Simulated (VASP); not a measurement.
# CrCuO2 (C2/m) in VASP: notebook

The runs below take CrCuO2 through single point, with r2SCAN.

All numbers are computed with VASP 6.6.1; they aren't measurements. Logs are shortened: lines on timing, memory, paths and dates and some standing lists are left out, and cuts for length are marked.

## (1) The cell of the first run

Symmetry: C2/m, No. 12, monoclinic system. Conventional cell: a = 5.032 Å, b = 2.957 Å, c = 5.932 Å, α = 90.00°, β = 105.98°, γ = 90.00°. Cr (site symmetry 2/m) has 6 O at 1.98 Å within 2.6 Å. Within 2.4 Å of Cu (site symmetry 2/m) lie 2 O at 1.83 Å. Within 2.4 Å of O (site symmetry m) lie 1 Cu at 1.83 Å and 3 Cr at 1.98 Å.

## (2) Single point, r2SCAN, collinear spin, antiferromagnetic start (10.61 Å³/atom)

Contents of POSCAR:

```
CrCuO2
1.0
   -4.3575210195     -2.5158159337      0.0197415978
    1.4785057039     -2.5608469983      0.0000000000
    1.4338354999      0.8278253119      5.6957617992
Cr Cu O
2 2 4
Direct
    0.5000000000      0.0000000000      1.5000000000
    1.0000000000      0.5000000000      1.5000000000
    0.0000000000      0.0000000000      0.0000000000
    0.5000000000      0.5000000000      0.0000000000
    0.1055532702      0.0000000000      0.3209211213
    0.8944467298      0.0000000000      2.6790788787
    0.6055532708      0.5000000000      0.3209211213
    1.3944467292      0.5000000000      2.6790788787
```

Contents of INCAR.step1:

```
SYSTEM = CrCuO2
PREC = Accurate
ENCUT = 660
ISMEAR = 0
SIGMA = 0.05
LREAL = .False.
LASPH = .True.
NELM = 200
ISPIN = 2
MAGMOM = 2.65 -2.65 -0.05 0.05 0 0 0 0
LMAXMIX = 4
NBANDS = 49
GGA = PE
ALGO = Normal
EDIFF = 1E-5
LWAVE = .True.
LCHARG = .False.
GGA_COMPAT = .False.
KPAR = 4
```

Contents of INCAR.step2:

```
SYSTEM = CrCuO2
PREC = Accurate
ENCUT = 660
EDIFF = 1E-6
ISMEAR = 0
SIGMA = 0.05
LREAL = .False.
LASPH = .True.
NELM = 200
ALGO = Normal
ISIF = 2
LWAVE = .False.
LCHARG = .False.
ISPIN = 2
MAGMOM = 2.65 -2.65 -0.05 0.05 0 0 0 0
LORBIT = 11
LMAXMIX = 4
METAGGA = R2SCAN
LMIXTAU = .True.
NBANDS = 49
ISTART = 1
GGA_COMPAT = .False.
KPAR = 4
```

Contents of KPOINTS:

```
Automatic mesh
0
Gamma
  6 8 4
  0 0 0
```

Potentials or basis: VASP PAW PBE potentials, release 64 (Cr_pv, Cu, O).

Run with:

```bash
cat potpaw_PBE.64/Cr_pv/POTCAR potpaw_PBE.64/Cu/POTCAR potpaw_PBE.64/O/POTCAR > POTCAR
cp INCAR.step1 INCAR
mpirun -np 4 vasp_std > vasp.out
cp INCAR.step2 INCAR
mpirun -np 4 vasp_std > vasp.out
```

OUTCAR:

```text
SYSTEM = CrCuO2
   PREC = Accurate
   ENCUT = 660
   EDIFF = 1E-6
   ISMEAR = 0
   LREAL = .False.
   LASPH = .True.
   NELM = 200
   ISIF = 2
   ISPIN = 2
   LORBIT = 11
   METAGGA = R2SCAN
   ISTART = 1

 ion  position               nearest neighbor table
   1  0.500  0.000  0.500-   5 1.98   6 1.98   7 1.98   8 1.98   7 1.98   8 1.98   2 2.92   2 2.92
                             2 2.92   2 2.92
   2  0.000  0.500  0.500-   7 1.98   8 1.98   5 1.98   6 1.98   5 1.98   6 1.98   1 2.92   1 2.92
                             1 2.92   1 2.92
   3  0.000  0.000  0.000-   5 1.83   6 1.83
   4  0.500  0.500  0.000-   7 1.83   8 1.83
   5  0.106  0.000  0.321-   3 1.83   1 1.98   2 1.98   2 1.98
   6  0.894  0.000  0.679-   3 1.83   1 1.98   2 1.98   2 1.98
   7  0.606  0.500  0.321-   4 1.83   2 1.98   1 1.98   1 1.98
   8  0.394  0.500  0.679-   4 1.83   2 1.98   1 1.98   1 1.98

  LATTYP: Found a simple monoclinic cell.
 ALAT       =     5.0316705952
 B/A-ratio  =     0.5876798474
 C/A-ratio  =     1.1788363005
 COS(beta)  =    -0.2753580629

  Lattice vectors:

 A1 = (  -4.3575210195,  -2.5158159337,   0.0197415978)
 A2 = (   1.4785057039,  -2.5608469983,   0.0000000000)
 A3 = (   1.4338354999,   0.8278253119,   5.6957617992)

Analysis of symmetry for initial positions (statically):
=====================================================================
 Subroutine PRICEL returns following result:

  LATTYP: Found a base centered monoclinic cell.
 ALAT       =     5.0316705952
 B/A-ratio  =     0.5876798474
 C/A-ratio  =     1.1788363005
 COS(beta)  =    -0.2753580629
[... 12 lines left out ...]
 Subroutine GETGRP returns: Found  4 space group operations
 (whereof  4 operations were pure point group operations)
 out of a pool of  4 trial point group operations.

The static configuration has the point symmetry C_2h.

Analysis of symmetry for dynamics (positions and initial velocities):
=====================================================================
 Subroutine PRICEL returns following result:

  LATTYP: Found a base centered monoclinic cell.
 ALAT       =     5.0316705952
 B/A-ratio  =     0.5876798474
 C/A-ratio  =     1.1788363005
 COS(beta)  =    -0.2753580629
[... 12 lines left out ...]
 Subroutine GETGRP returns: Found  4 space group operations
 (whereof  4 operations were pure point group operations)
 out of a pool of  4 trial point group operations.

The dynamic configuration has the point symmetry C_2h.

Analysis of structural, dynamic, and magnetic symmetry:
=====================================================================
 Subroutine PRICEL returns following result:

  LATTYP: Found a base centered monoclinic cell.
 ALAT       =     5.0316705952
 B/A-ratio  =     0.5876798474
 C/A-ratio  =     1.1788363005
 COS(beta)  =    -0.2753580629
[... 12 lines left out ...]
 Subroutine GETGRP returns: Found  4 space group operations
 (whereof  4 operations were pure point group operations)
 out of a pool of  4 trial point group operations.

The overall configuration has the point symmetry C_2h.

 Subroutine INISYM returns: Found  4 space group operations
 (whereof  4 operations are pure point group operations),
 and found     2 'primitive' translations

----------------------------------------------------------------------------------------

                                     Primitive cell

  volume of cell :      42.4208

  direct lattice vectors                    reciprocal lattice vectors
    -2.918013362  0.022515532  0.009870799    -0.341009779  0.193613714  0.057704940
    -1.439507658 -2.538331466  0.009870799    -0.002830495 -0.392129988  0.057704940
     1.433835500  0.827825312  5.695761799     0.000595878  0.000344030  0.175369134

  length of vectors
     2.918116920  2.918116920  5.931515950     0.396363216  0.396363216  0.175370483

  position of ions in fractional coordinates (direct lattice)
     0.500000000  0.500000000  0.500000000
     0.000000000  0.000000000  0.000000000
     0.105553270  0.105553270  0.320921121
     0.894446730  0.894446730  0.679078879

  ion indices of the primitive-cell ions
   primitive index   ion index
                 1           1
                 2           3
[... 58 lines left out ...]
   total plane-waves  NPLWV =  58800
   dimension x,y,z NGX =    42 NGY =   28 NGZ =   50
   dimension x,y,z NGXF=    84 NGYF=   56 NGZF=  100
   ions per type =               2   2   4
   NGX,Y,Z   is equivalent  to a cutoff of  13.88, 15.74, 14.01 a.u.
   NGXF,Y,Z  is equivalent  to a cutoff of  27.75, 31.48, 28.03 a.u.
 SYSTEM =  CrCuO2
   PREC   = accura    normal or accurate (medium, high low for compatibility)
   ISTART =      1    job   : 0-new  1-cont  2-samecut
   ICHARG =      0    charge: 1-file 2-atom 10-const
   ISPIN  =      2    spin polarized calculation?
   LNONCOLLINEAR =      F non collinear calculations
   LSORBIT =      F    spin-orbit coupling
   LASPH  =      T    aspherical Exc in radial PAW
   ENCUT  =  660.0 eV  48.51 Ry    6.96 a.u.  10.54  6.19 12.42*2*pi/ulx,y,z
   NELM   =    200;   NELMIN=  2; NELMDL=  0     # of ELM steps
   EDIFF  = 0.1E-05   stopping-criterion for ELM
   LREAL  =      F    real-space projection
   EDIFFG = 0.1E-04   stopping-criterion for IOM
   NSW    =      0    number of steps for IOM
   IBRION =     -1    ionic relax: 0-MD 1-quasi-New 2-CG
   NFREE  =      0    steps in history (QN), initial steepest desc. (CG)
   ISIF   =      2    stress and relaxation
   ISYM   =      2    0-nonsym 1-usesym 2-fastsym
   POTIM  = 0.5000    time-step for ionic-motion
   TEBEG  =    0.0;   TEEND  =   0.0 temperature during run
   PSTRESS=    0.0 pullay stress
   NELECT =      70.0000    total number of electrons
   NUPDOWN=      -1.0000    fix difference up-down
   EMIN   =  10.00;   EMAX   =-10.00  energy-range for DOS
   EFERMI =   0.00;   METHOD = LEGACY
   ISMEAR =     0;   SIGMA  =   0.05  broadening in eV -4-tet -1-fermi 0-gaus
   EFERMI_NEDOS =   21; number of points for ismear=-14 and -15
   IALGO  =     38    algorithm
   IMIX   =      4    mixing-type and parameters
     AMIX     =   0.40;   BMIX     =  1.00
     AMIX_MAG =   1.60;   BMIX_MAG =  1.00
  volume/ion in A,a.u.               =      10.61        71.57
  Fermi-wavevector in a.u.,A,eV,Ry     =   1.535458  2.901595 32.077521  2.357631
  Thomas-Fermi vector in A             =   2.642244
   LORBIT       =     11    0 simple, 1 ext, 2 COOP (PROOUT), +10 PAW based schemes
   METAGGA = R2SCAN    functional components
   LHFCALC =     F    Hartree Fock is set to
   AEXX    =    0.0000 exact exchange contribution
   IVDW    =     0    specifies the selected vdW correction
   LEPSILON=     F    determine dielectric tensor
   LRPA    =     F    only Hartree local field effects (RPA)
 spin polarized calculation
 Gauss-broadening in eV      SIGMA  =   0.05
  energy-cutoff  :      660.00
  volume of cell :       84.84
 maximum number of plane-waves:      3296
   NGX = 21   NGY = 13   NGZ = 25

 number of electron      69.9999991 magnetization      -0.0000000

 Free energy of the ion-electron system (eV)
  ---------------------------------------------------
  ext. energy  EPLUGINS =         0.00000000
  ---------------------------------------------------
  free energy    TOTEN  =       -89.75876179 eV

  energy without entropy =      -89.75876179  energy(sigma->0) =      -89.75876179

 E-fermi :   6.1067     XC(G=0): -12.4842

 val. band max:        5.8934921540   @ k =   0.5000   0.5000   0.5000
 cond. band min:       7.3803357940   @ k =   0.0000   0.0000   0.0000
 fundamental gap:      1.4868436400
 Fermi energy:         6.1066809527

 spin component 1

 k-point     1 :       0.0000    0.0000    0.0000
  band No.  band energies     occupation
      1     -40.1691      1.00000
      2     -40.0874      1.00000
      3     -40.0585      1.00000
      4     -36.5288      1.00000
      5     -36.4589      1.00000
      6     -36.4137      1.00000
[... 1189 lines left out ...]
     46      12.7805      0.00000
     47      14.5476      0.00000

 [... further k-points ...]

 spin component 2

 k-point     1 :       0.0000    0.0000    0.0000
  band No.  band energies     occupation
      1     -40.1691      1.00000
      2     -40.0874      1.00000
      3     -40.0585      1.00000
      4     -36.5288      1.00000
      5     -36.4589      1.00000
      6     -36.4137      1.00000
[... 1189 lines left out ...]
     46      12.7805      0.00000
     47      14.5476      0.00000

 [... further k-points ...]

 [bands above 47 left out]

------------------------ aborting loop because EDIFF is reached ----------------------------------------

  FORCE on cell =-STRESS in cart. coord.  units (eV):
  Direction    XX          YY          ZZ          XY          YZ          ZX
  --------------------------------------------------------------------------------------
  -------------------------------------------------------------------------------------
  Total        1.9592879      1.9601873      2.7065461     -0.0007788     -0.0032229     -0.0058047
  in kB       36.9998651     37.0168485     51.1113443     -0.0147081     -0.0608620     -0.1096174
  external PRESSURE =      41.7093527 kB  Pullay stress =       0.0000000 kB

 VOLUME and BASIS-vectors are now :
 -----------------------------------------------------------------------------
  energy-cutoff  :      660.00
  volume of cell :       84.84
      direct lattice vectors                 reciprocal lattice vectors
    -4.357521020 -2.515815934  0.019741598    -0.171920137 -0.099258137  0.057704940
     1.478505704 -2.560846998  0.000000000     0.169089642 -0.292871851  0.000000000
     1.433835500  0.827825312  5.695761799     0.000595878  0.000344030  0.175369134

 POSITION                                       TOTAL-FORCE (eV/Angst)
 -----------------------------------------------------------------------------------
     -1.46184     -0.84400      2.85775         0.000000      0.000000     -0.000000
      1.45617     -0.86651      2.84788        -0.000000      0.000000     -0.000000
      0.00000      0.00000      0.00000        -0.000000      0.000000     -0.000000
     -1.43951     -2.53833      0.00987        -0.000000      0.000000     -0.000000
      0.00020      0.00011      1.82997         0.000708      0.000409      0.011566
     -2.92388     -1.68810      3.88553        -0.000708     -0.000409     -0.011566
     -1.43931     -2.53822      1.83984         0.000708      0.000409      0.011566
     -0.00587     -1.71062      3.87566        -0.000708     -0.000409     -0.011566
 -----------------------------------------------------------------------------------
    total drift:                               -0.000000      0.000000     -0.000000

  FREE ENERGIE OF THE ION-ELECTRON SYSTEM (eV)
  ---------------------------------------------------
  free  energy   TOTEN  =       -89.7587617898 eV

  energy  without entropy=      -89.7587617898  energy(sigma->0) =      -89.75876179

 total charge

# of ion       s       p       d       tot
------------------------------------------
    1        0.425   6.357   4.073  10.855
    2        0.425   6.357   4.073  10.855
    3        0.446   0.343   9.243  10.032
    4        0.446   0.343   9.243  10.032
    5        1.555   3.551   0.000   5.107
    6        1.555   3.551   0.000   5.107
    7        1.555   3.551   0.000   5.107
    8        1.555   3.551   0.000   5.107
--------------------------------------------------
tot          7.965  27.605  26.631  62.201

 magnetization (x)

# of ion       s       p       d       tot
------------------------------------------
    1        0.026   0.025   2.743   2.795
    2       -0.026  -0.025  -2.743  -2.795
    3       -0.007  -0.001   0.017   0.008
    4        0.007   0.001  -0.017  -0.008
    5        0.000  -0.000   0.000   0.000
    6        0.000  -0.000   0.000   0.000
    7       -0.000   0.000   0.000  -0.000
    8       -0.000   0.000   0.000  -0.000
--------------------------------------------------
tot          0.000   0.000   0.000   0.000
```

Wall time 7.8 min (4 MPI ranks of Intel Xeon 6975P-C (Granite Rapids), shared host); peak memory 0.72 GiB.

What came out:

```
Free energy                                           : -89.7588 eV
Pressure                                              : 4.2 GPa
Largest force                                         : 0.012 eV/Å
Band gap on the k mesh                                : 1.49 eV
Net moment                                            : 0.00 μB per cell
Site moments                                          : Cr +2.79, -2.79; Cu +0.01, -0.01; O +0.00, -0.00 (each value once) μB
Valence electrons inside the program's atomic spheres : Cr 10.86; Cu 10.03; O 5.11
```

Forces on the atoms (eV/Å):
```
Cr   0.000  0.000  0.000
Cr   0.000  0.000  0.000
Cu   0.000  0.000  0.000
Cu   0.000  0.000  0.000
O    0.001  0.000  0.012
O   -0.001  0.000 -0.012
O    0.001  0.000  0.012
O   -0.001  0.000 -0.012
```

Caveat: the cell stands under pressure; the PAW data sets were made with another functional, which shifts forces and pressure a little.

## (3) Single point, r2SCAN, collinear spin, antiferromagnetic start (11.04 Å³/atom)

This run uses another cell than the first one, of 11.04 Å³/atom.

Contents of POSCAR:

```
CrCuO2
1.0
   -4.4515342897     -2.5700945205      0.0145615066
    1.5031613450     -2.6035518215      0.0000000000
    1.4698983793      0.8486462249      5.7095585662
Cr Cu O
2 2 4
Direct
    0.5000000000      0.0000000000      1.5000000000
    1.0000000000      0.5000000000      1.5000000000
    0.0000000000      0.0000000000      0.0000000000
    0.5000000000      0.5000000000      0.0000000000
    0.1066053261      0.0000000000      0.3230019040
    0.8933946739      0.0000000000      2.6769980960
    0.6066053268      0.5000000000      0.3230019048
    1.3933946732      0.5000000000      2.6769980952
```

Contents of INCAR.step1:

```
SYSTEM = CrCuO2
PREC = Accurate
ENCUT = 660
ISMEAR = 0
SIGMA = 0.05
LREAL = .FALSE.
LASPH = .TRUE.
NELM = 200
ISPIN = 2
MAGMOM = 2.65 -2.65 -0.05 0.05 0 0 0 0
LMAXMIX = 4
NBANDS = 49
GGA = PE
ALGO = Normal
EDIFF = 1E-5
LWAVE = .TRUE.
LCHARG = .FALSE.
GGA_COMPAT = .FALSE.
KPAR = 4
```

Contents of INCAR.step2:

```
SYSTEM = CrCuO2
PREC = Accurate
ENCUT = 660
EDIFF = 1E-6
ISMEAR = 0
SIGMA = 0.05
LREAL = .FALSE.
LASPH = .TRUE.
NELM = 200
ALGO = Normal
ISIF = 2
LWAVE = .FALSE.
LCHARG = .FALSE.
ISPIN = 2
MAGMOM = 2.65 -2.65 -0.05 0.05 0 0 0 0
LORBIT = 11
LMAXMIX = 4
METAGGA = R2SCAN
LMIXTAU = .TRUE.
NBANDS = 49
ISTART = 1
GGA_COMPAT = .FALSE.
KPAR = 4
```

Contents of KPOINTS:

```
Automatic mesh
0
G
  6 8 4
  0 0 0
```

Potentials or basis: VASP PAW PBE potentials, release 64 (Cr_pv, Cu, O).

Run with:

```bash
cat potpaw_PBE.64/Cr_pv/POTCAR potpaw_PBE.64/Cu/POTCAR potpaw_PBE.64/O/POTCAR > POTCAR
cp INCAR.step1 INCAR
mpirun -np 4 vasp_std > vasp.out
cp INCAR.step2 INCAR
mpirun -np 4 vasp_std > vasp.out
```

Wall time 14 min (4 MPI ranks of Intel Xeon Platinum 8259CL at 2.50GHz (Skylake/Cascade Lake), shared host); peak memory 0.76 GiB.

It converged, with:

```
Free energy                                           : -89.7805 eV
Pressure                                              : -2.3 GPa
Largest force                                         : 0.013 eV/Å
Band gap on the k mesh                                : 1.48 eV
Net moment                                            : 0.00 μB per cell
Site moments                                          : Cr +2.82, -2.82; Cu +0.01, -0.01; O +0.00, -0.00 (each value once) μB
Valence electrons inside the program's atomic spheres : Cr 10.77; Cu 10.00; O 5.09
```

Forces on the atoms (eV/Å):
```
Cr   0.000  0.000  0.000
Cr   0.000  0.000  0.000
Cu   0.000  0.000  0.000
Cu   0.000  0.000  0.000
O    0.001  0.001  0.013
O   -0.001 -0.001 -0.013
O    0.001  0.001  0.013
O   -0.001 -0.001 -0.013
```

Stress tensor (GPa, compression positive):
```
-2.71  0.00 -0.01
 0.00 -2.70  0.00
-0.01  0.00 -1.46
```

Levels at points of the mesh, in eV from the valence-band top:
Spin up:
```
           k point  band 32  band 33  band 34  band 35  band 36  band 37  band 38  band 39
(0.00, 0.00, 0.00)    -1.17    -1.02    -0.87    -0.14     1.48     2.35     2.86     2.86
(0.50, 0.00, 0.00)    -1.35    -0.96    -0.91    -0.48     1.49     2.05     2.48     2.83
(0.00, 0.50, 0.00)    -0.95    -0.55    -0.41    -0.25     1.49     2.43     2.93     2.98
(0.50, 0.50, 0.00)    -0.99    -0.94    -0.18    -0.15     1.49     2.23     2.73     3.28
(0.00, 0.00, 0.50)    -0.81    -0.79    -0.79    -0.13     1.49     2.50     2.78     2.94
(0.50, 0.00, 0.50)    -1.17    -1.02    -0.65    -0.50     1.49     2.41     2.45     3.03
(0.00, 0.50, 0.50)    -0.87    -0.81    -0.40    -0.13     1.50     2.70     2.81     2.88
(0.50, 0.50, 0.50)    -0.91    -0.90    -0.08     0.00     1.49     2.57     3.01     3.43
```
Spin down:
```
           k point  band 32  band 33  band 34  band 35  band 36  band 37  band 38  band 39
(0.00, 0.00, 0.00)    -1.17    -1.02    -0.87    -0.14     1.48     2.35     2.86     2.86
(0.50, 0.00, 0.00)    -1.35    -0.96    -0.91    -0.48     1.49     2.05     2.48     2.83
(0.00, 0.50, 0.00)    -0.95    -0.55    -0.41    -0.25     1.49     2.43     2.93     2.98
(0.50, 0.50, 0.00)    -0.99    -0.94    -0.18    -0.15     1.49     2.23     2.73     3.28
(0.00, 0.00, 0.50)    -0.81    -0.79    -0.79    -0.13     1.49     2.50     2.78     2.94
(0.50, 0.00, 0.50)    -1.17    -1.02    -0.65    -0.50     1.49     2.41     2.45     3.03
(0.00, 0.50, 0.50)    -0.87    -0.81    -0.40    -0.13     1.50     2.70     2.81     2.88
(0.50, 0.50, 0.50)    -0.91    -0.90    -0.08     0.00     1.49     2.57     3.01     3.43
```

Caveat: the PAW data sets were made with another functional, which shifts forces and pressure a little. r2SCAN opens gaps a little over a GGA but as a rule still falls short of measured ones.
